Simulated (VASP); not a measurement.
# TiO3 (P1) in VASP: single point with PBE+U

Aim: the single point of TiO3 with PBE+U.

All numbers are computed with VASP 6.6.1; they aren't measurements. Logs are shortened: lines on timing, memory, paths and dates and some standing lists are left out, and cuts for length are marked.

## (1) The cell of the first run

The typed cell holds 8 atoms: a = 3.723 Å, b = 5.226 Å, c = 6.529 Å, α = 109.28°, β = 73.36°, γ = 110.78°.

## (2) Single point, PBE+U

Contents of INCAR:

```
ALGO = Normal
EDIFF = 1E-6
ENCUT = 520
GGA = PE
GGA_COMPAT = F
ISIF = 2
ISMEAR = -1
LASPH = T
LCHARG = F
LDAU = T
LDAUJ = 0 0
LDAUL = 2 -1
LDAUPRINT = 1
LDAUTYPE = 2
LDAUU = 5.93 0
LMAXMIX = 4
LREAL = F
LWAVE = F
NBANDS = 40
NELM = 200
PREC = Accurate
SIGMA = 0.026
```

Contents of KPOINTS:

```
Automatic mesh
0
Gamma
  5 4 3
  0.5 0 0.5
```

Contents of POSCAR:

```
TiO3
1.0
    0.0028890000      3.7233880000     -0.0031160000
    4.8843280000     -1.8579350000      0.0217450000
   -1.5702770000      1.8655120000     -6.0568200000
Ti O
2 6
Direct
    0.7984110000      0.2839580000      0.6484550000
    0.1285310000      0.7255270000      0.3907560000
    0.0108510000      0.6572910000      0.7262380000
    0.0386760000      0.3589380000      0.3270210000
    0.6683750000      0.1500430000      0.8730770000
    0.3302660000      0.7909050000      0.1191800000
    0.2341610000      0.1579670000      0.5743910000
    0.7237570000      0.8482060000      0.3979220000
```

Potentials or basis: VASP PAW PBE potentials, release 64 (Ti_sv, O).

Command:

```console
cat potpaw_PBE.64/Ti_sv/POTCAR potpaw_PBE.64/O/POTCAR > POTCAR
mpirun -np 1 vasp_std > vasp.out
```

OUTCAR:

```text
EDIFF = 1E-6
   ENCUT = 520
   GGA = PE
   ISIF = 2
   ISMEAR = -1
   LASPH = T
   LREAL = F
   NELM = 200
   PREC = Accurate

 ion  position               nearest neighbor table
   1  0.798  0.284  0.648-   5 1.70   3 1.78   7 1.84   7 2.11   4 2.14   8 2.30
   2  0.129  0.726  0.391-   4 1.75   6 1.81   8 1.82   8 2.09   7 2.13   3 2.23
   3  0.011  0.657  0.726-   1 1.78   2 2.23
   4  0.039  0.359  0.327-   2 1.75   1 2.14
   5  0.668  0.150  0.873-   1 1.70
   6  0.330  0.791  0.119-   2 1.81
   7  0.234  0.158  0.574-   1 1.84   1 2.11   2 2.13
   8  0.724  0.848  0.398-   2 1.82   2 2.09   1 2.30

  LATTYP: Found a triclinic cell.
 ALAT       =     6.5292398785
 B/A-ratio  =     1.0545083146
 C/A-ratio  =     0.5702639961
 COS(alpha) =     0.0022075041
 COS(beta)  =     0.2863060960
 COS(gamma) =     0.6976691823

  Lattice vectors:

 A1 = (   1.5702770000,  -1.8655120000,   6.0568200000)
 A2 = (  -3.3140510000,  -0.0075770000,   6.0350750000)
 A3 = (  -0.0028890000,  -3.7233880000,   0.0031160000)

Analysis of symmetry for initial positions (statically):
=====================================================================
 Subroutine PRICEL returns:
 Original cell was already a primitive cell.

 Routine SETGRP: Setting up the symmetry group for a
 triclinic supercell.

 Subroutine GETGRP returns: Found  1 space group operations
 (whereof  1 operations were pure point group operations)
 out of a pool of  2 trial point group operations.

The static configuration has the point symmetry C_1 .

Analysis of symmetry for dynamics (positions and initial velocities):
=====================================================================
 Subroutine PRICEL returns:
 Original cell was already a primitive cell.

 Routine SETGRP: Setting up the symmetry group for a
 triclinic supercell.

 Subroutine GETGRP returns: Found  1 space group operations
 (whereof  1 operations were pure point group operations)
 out of a pool of  2 trial point group operations.

The dynamic configuration has the point symmetry C_1 .

 Subroutine INISYM returns: Found  1 space group operations
 (whereof  1 operations are pure point group operations),
 and found     1 'primitive' translations

----------------------------------------------------------------------------------------

                                     Primitive cell

  volume of cell :     110.0368

  direct lattice vectors                    reciprocal lattice vectors
     0.002889000  3.723388000 -0.003116000     0.101898762  0.268540647  0.056292992
     4.884328000 -1.857935000  0.021745000     0.204895824 -0.000203488 -0.053183487
    -1.570277000  1.865512000 -6.056820000     0.000683187 -0.000138884 -0.165323038

  length of vectors
     3.723390425  5.225806667  6.529239879     0.292688124  0.211685671  0.165324508

  position of ions in fractional coordinates (direct lattice)
     0.798411000  0.283958000  0.648455000
     0.128531000  0.725527000  0.390756000
     0.010851000  0.657291000  0.726238000
     0.038676000  0.358938000  0.327021000
     0.668375000  0.150043000  0.873077000
     0.330266000  0.790905000  0.119180000
     0.234161000  0.157967000  0.574391000
     0.723757000  0.848206000  0.397922000

  ion indices of the primitive-cell ions
   primitive index   ion index
                 1           1
                 2           2
                 3           3
                 4           4
                 5           5
                 6           6
                 7           7
                 8           8

----------------------------------------------------------------------------------------

 KPOINTS: Automatic mesh
[... 71 lines left out ...]
   NSW    =      0    number of steps for IOM
   IBRION =     -1    ionic relax: 0-MD 1-quasi-New 2-CG
   NFREE  =      0    steps in history (QN), initial steepest desc. (CG)
   ISIF   =      2    stress and relaxation
   ISYM   =      2    0-nonsym 1-usesym 2-fastsym
   POTIM  = 0.5000    time-step for ionic-motion
   TEBEG  =    0.0;   TEEND  =   0.0 temperature during run
   PSTRESS=    0.0 pullay stress
   NELECT =      60.0000    total number of electrons
   NUPDOWN=      -1.0000    fix difference up-down
   EMIN   =  10.00;   EMAX   =-10.00  energy-range for DOS
   EFERMI =   0.00;   METHOD = LEGACY
   ISMEAR =    -1;   SIGMA  =   0.03  broadening in eV -4-tet -1-fermi 0-gaus
   EFERMI_NEDOS =   21; number of points for ismear=-14 and -15
   IALGO  =     38    algorithm
   IMIX   =      4    mixing-type and parameters
     AMIX     =   0.40;   BMIX     =  1.00
     AMIX_MAG =   1.60;   BMIX_MAG =  1.00
  volume/ion in A,a.u.               =      13.75        92.82
  Fermi-wavevector in a.u.,A,eV,Ry     =   1.337455  2.527424 24.337921  1.788787
  Thomas-Fermi vector in A             =   2.466003
   LORBIT       =      0    0 simple, 1 ext, 2 COOP (PROOUT), +10 PAW based schemes
 LDA+U is selected, type is set to LDAUTYPE =  2
   angular momentum for each species LDAUL =     2   -1
   U (eV)           for each species LDAUU =   5.9  0.0
   J (eV)           for each species LDAUJ =   0.0  0.0
   GGA     = PE    functional components
   LHFCALC =     F    Hartree Fock is set to
   AEXX    =    0.0000 exact exchange contribution
   IVDW    =     0    specifies the selected vdW correction
   LEPSILON=     F    determine dielectric tensor
   LRPA    =     F    only Hartree local field effects (RPA)
 non-spin polarized calculation
  energy-cutoff  :      520.00
  volume of cell :      110.04
 maximum number of plane-waves:      2984
   NGX = 13   NGY = 19   NGZ = 25

atom =   1  type =  1  l = 2

 onsite density matrix

spin component  1

  0.1332 -0.0015 -0.0049 -0.0205  0.0311
 -0.0015  0.1146 -0.0190 -0.0128 -0.0247
 -0.0049 -0.0190  0.1986  0.0910 -0.0053
 -0.0205 -0.0128  0.0910  0.2482  0.0118
  0.0311 -0.0247 -0.0053  0.0118  0.2418

spin component  2

  0.1332 -0.0015 -0.0049 -0.0205  0.0311
 -0.0015  0.1146 -0.0190 -0.0128 -0.0247
 -0.0049 -0.0190  0.1986  0.0910 -0.0053
 -0.0205 -0.0128  0.0910  0.2482  0.0118
  0.0311 -0.0247 -0.0053  0.0118  0.2418

 occupancies and eigenvectors

  o =  0.1026  v =  0.2960 -0.8168 -0.3701  0.2209 -0.2438  0.0000  0.0000  0.0000  0.0000  0.0000      0.0000  0.0000  0.0000  0.0000  0.0000  0.0000  0.0000  0.0000  0.0000  0.0000
  o =  0.1026  v =  0.0000  0.0000  0.0000  0.0000  0.0000  0.2960 -0.8168 -0.3701  0.2209 -0.2438      0.0000  0.0000  0.0000  0.0000  0.0000  0.0000  0.0000  0.0000  0.0000  0.0000
  o =  0.1187  v = -0.7421 -0.5077  0.2357 -0.3454  0.1291  0.0000  0.0000  0.0000  0.0000  0.0000      0.0000  0.0000  0.0000  0.0000  0.0000  0.0000  0.0000  0.0000  0.0000  0.0000
  o =  0.1187  v =  0.0000  0.0000  0.0000  0.0000  0.0000 -0.7421 -0.5077  0.2357 -0.3454  0.1291      0.0000  0.0000  0.0000  0.0000  0.0000  0.0000  0.0000  0.0000  0.0000  0.0000
  o =  0.1382  v =  0.5386 -0.1952  0.6667 -0.4609 -0.1217  0.0000  0.0000  0.0000  0.0000  0.0000      0.0000  0.0000  0.0000  0.0000  0.0000  0.0000  0.0000  0.0000  0.0000  0.0000
  o =  0.1382  v =  0.0000  0.0000  0.0000  0.0000  0.0000  0.5386 -0.1952  0.6667 -0.4609 -0.1217      0.0000  0.0000  0.0000  0.0000  0.0000  0.0000  0.0000  0.0000  0.0000  0.0000
  o =  0.2544  v =  0.0000  0.0000  0.0000  0.0000  0.0000  0.2528 -0.1566 -0.0894 -0.0186  0.9504      0.0000  0.0000  0.0000  0.0000  0.0000  0.0000  0.0000  0.0000  0.0000  0.0000
  o =  0.2544  v =  0.2528 -0.1566 -0.0894 -0.0186  0.9504  0.0000  0.0000  0.0000  0.0000  0.0000      0.0000  0.0000  0.0000  0.0000  0.0000  0.0000  0.0000  0.0000  0.0000  0.0000
  o =  0.3224  v =  0.0000  0.0000  0.0000  0.0000  0.0000 -0.0874 -0.1116  0.5958  0.7868  0.0762      0.0000  0.0000  0.0000  0.0000  0.0000  0.0000  0.0000  0.0000  0.0000  0.0000
  o =  0.3224  v = -0.0874 -0.1116  0.5958  0.7868  0.0762  0.0000  0.0000  0.0000  0.0000  0.0000      0.0000  0.0000  0.0000  0.0000  0.0000  0.0000  0.0000  0.0000  0.0000  0.0000

atom =   2  type =  1  l = 2

 onsite density matrix

spin component  1

  0.1424 -0.0028  0.0360  0.0124  0.0036
 -0.0028  0.0894  0.0038 -0.0013 -0.0006
  0.0360  0.0038  0.2252  0.0765 -0.0035
  0.0124 -0.0013  0.0765  0.1857 -0.0276
  0.0036 -0.0006 -0.0035 -0.0276  0.2602

spin component  2

  0.1424 -0.0028  0.0360  0.0124  0.0036
 -0.0028  0.0894  0.0038 -0.0013 -0.0006
  0.0360  0.0038  0.2252  0.0765 -0.0035
  0.0124 -0.0013  0.0765  0.1857 -0.0276
  0.0036 -0.0006 -0.0035 -0.0276  0.2602

 occupancies and eigenvectors

  o =  0.0886  v = -0.0985 -0.9867  0.0994 -0.0823 -0.0124  0.0000  0.0000  0.0000  0.0000  0.0000      0.0000  0.0000  0.0000  0.0000  0.0000  0.0000  0.0000  0.0000  0.0000  0.0000
  o =  0.0886  v =  0.0000  0.0000  0.0000  0.0000  0.0000 -0.0985 -0.9867  0.0994 -0.0823 -0.0124      0.0000  0.0000  0.0000  0.0000  0.0000  0.0000  0.0000  0.0000  0.0000  0.0000
  o =  0.1174  v = -0.5186  0.1615  0.5863 -0.5947 -0.0868  0.0000  0.0000  0.0000  0.0000  0.0000      0.0000  0.0000  0.0000  0.0000  0.0000  0.0000  0.0000  0.0000  0.0000  0.0000
  o =  0.1174  v =  0.0000  0.0000  0.0000  0.0000  0.0000 -0.5186  0.1615  0.5863 -0.5947 -0.0868      0.0000  0.0000  0.0000  0.0000  0.0000  0.0000  0.0000  0.0000  0.0000  0.0000
  o =  0.1399  v =  0.0000  0.0000  0.0000  0.0000  0.0000  0.8105 -0.0188  0.1445 -0.5482 -0.1459      0.0000  0.0000  0.0000  0.0000  0.0000  0.0000  0.0000  0.0000  0.0000  0.0000
  o =  0.1399  v =  0.8105 -0.0188  0.1445 -0.5482 -0.1459  0.0000  0.0000  0.0000  0.0000  0.0000      0.0000  0.0000  0.0000  0.0000  0.0000  0.0000  0.0000  0.0000  0.0000  0.0000
  o =  0.2556  v =  0.0000  0.0000  0.0000  0.0000  0.0000  0.1701  0.0025  0.4043  0.1209  0.8905      0.0000  0.0000  0.0000  0.0000  0.0000  0.0000  0.0000  0.0000  0.0000  0.0000
  o =  0.2556  v =  0.1701  0.0025  0.4043  0.1209  0.8905  0.0000  0.0000  0.0000  0.0000  0.0000      0.0000  0.0000  0.0000  0.0000  0.0000  0.0000  0.0000  0.0000  0.0000  0.0000
  o =  0.3015  v =  0.0000  0.0000  0.0000  0.0000  0.0000 -0.1883 -0.0075 -0.6797 -0.5696  0.4219      0.0000  0.0000  0.0000  0.0000  0.0000  0.0000  0.0000  0.0000  0.0000  0.0000
  o =  0.3015  v = -0.1883 -0.0075 -0.6797 -0.5696  0.4219  0.0000  0.0000  0.0000  0.0000  0.0000      0.0000  0.0000  0.0000  0.0000  0.0000  0.0000  0.0000  0.0000  0.0000  0.0000

 number of electron      60.0000002 magnetization

 Free energy of the ion-electron system (eV)
  ---------------------------------------------------
  ext. energy  EPLUGINS =         0.00000000
  ---------------------------------------------------
  free energy    TOTEN  =       -46.92023174 eV

  energy without entropy =      -46.89446278  energy(sigma->0) =      -46.90734726

 E-fermi :   0.0324     XC(G=0):  -9.3772

 val. band max:        0.0248988274   @ k =  -0.1000   0.2500   0.1667
 cond. band min:       0.0611749675   @ k =  -0.1000   0.2500   0.5000
 fundamental gap:      0.0362761401
 Fermi energy:         0.0323971966

 k-point     1 :       0.1000   -0.0000    0.1667
  band No.  band energies     occupation
      1     -56.6196      2.00000
      2     -56.4553      2.00000
      3     -33.0361      2.00000
      4     -32.9175      2.00000
      5     -32.8729      2.00000
      6     -32.8229      2.00000
[... 1021 lines left out ...]
     39       6.6403      0.00000
     40       7.1151      0.00000

 [... further k-points ...]

------------------------ aborting loop because EDIFF is reached ----------------------------------------

  FORCE on cell =-STRESS in cart. coord.  units (eV):
  Direction    XX          YY          ZZ          XY          YZ          ZX
  --------------------------------------------------------------------------------------
  -------------------------------------------------------------------------------------
  Total       15.9802128      8.8395405      5.0556158     -1.8619594      0.1909385      1.3502412
  in kB      232.6779573    128.7070606     73.6116822    -27.1108353      2.7801371     19.6600237
  external PRESSURE =     144.9989001 kB  Pullay stress =       0.0000000 kB

 VOLUME and BASIS-vectors are now :
 -----------------------------------------------------------------------------
  energy-cutoff  :      520.00
  volume of cell :      110.04
      direct lattice vectors                 reciprocal lattice vectors
     0.002889000  3.723388000 -0.003116000     0.101898762  0.268540647  0.056292992
     4.884328000 -1.857935000  0.021745000     0.204895824 -0.000203488 -0.053183487
    -1.570277000  1.865512000 -6.056820000     0.000683187 -0.000138884 -0.165323038

 POSITION                                       TOTAL-FORCE (eV/Angst)
 -----------------------------------------------------------------------------------
      0.37100      3.65492     -3.92389        -0.360361     -2.634255      3.993313
      2.93049     -0.14045     -2.35136         2.655108      2.464638     -2.038190
      2.07006      0.17400     -4.38443         2.244040     -0.124567      0.290089
      1.23977      0.08718     -1.97302        -2.698319     -0.092292      0.175557
     -0.63618      3.83858     -5.28689        -2.135720      0.353636     -3.388580
      3.67685     -0.01741     -0.70568         0.446018      0.121191      1.635757
     -0.12971      1.64991     -3.47628         0.290553      3.208967     -0.684924
      3.52016      1.86124     -2.39395        -0.441319     -3.297317      0.016977
 -----------------------------------------------------------------------------------
    total drift:                                0.001435      0.000425      0.000212

  FREE ENERGIE OF THE ION-ELECTRON SYSTEM (eV)
  ---------------------------------------------------
  free  energy   TOTEN  =       -46.9202317363 eV

  energy  without entropy=      -46.8944627788  energy(sigma->0) =      -46.90734726
```

Run time: 6.3 min. Hardware: 1 thread of Oxide Virtual Turin-like, shared host; peak memory 0.24 GiB.

What came out:

```yaml
Free_energy: -46.9202 eV
Pressure: 14.5 GPa
Largest_force: 4.797 eV/Å
Band_gap_on_the_k_mesh: zero (bands 30 and 31 overlap by 0.23 eV)
```

Forces on the atoms (eV/Å):
```
Ti  -0.360 -2.634  3.993
Ti   2.655  2.465 -2.038
O    2.244 -0.125  0.290
O   -2.698 -0.092  0.176
O   -2.136  0.354 -3.389
O    0.446  0.121  1.636
O    0.291  3.209 -0.685
O   -0.441 -3.297  0.017
```

Eigenvalues of the final occupation matrices:
| site | spin | trace | eigenvalues |
| --- | --- | --- | --- |
| site 1 d | 1 | 0.94 | 0.10 0.12 0.14 0.25 0.32 |
| site 1 d | 2 | 0.94 | 0.10 0.12 0.14 0.25 0.32 |
| site 2 d | 1 | 0.90 | 0.09 0.12 0.14 0.26 0.30 |
| site 2 d | 2 | 0.90 | 0.09 0.12 0.14 0.26 0.30 |

Caveat: the k points lie up to 0.37 Å⁻¹ apart; U without spin polarisation on a metal has little footing; forces of over 1 eV/Å act on the atoms, so gaps and moduli don't describe the material at rest.

The gap in the log of VASP goes by the Fermi energy; the results here count the filled bands.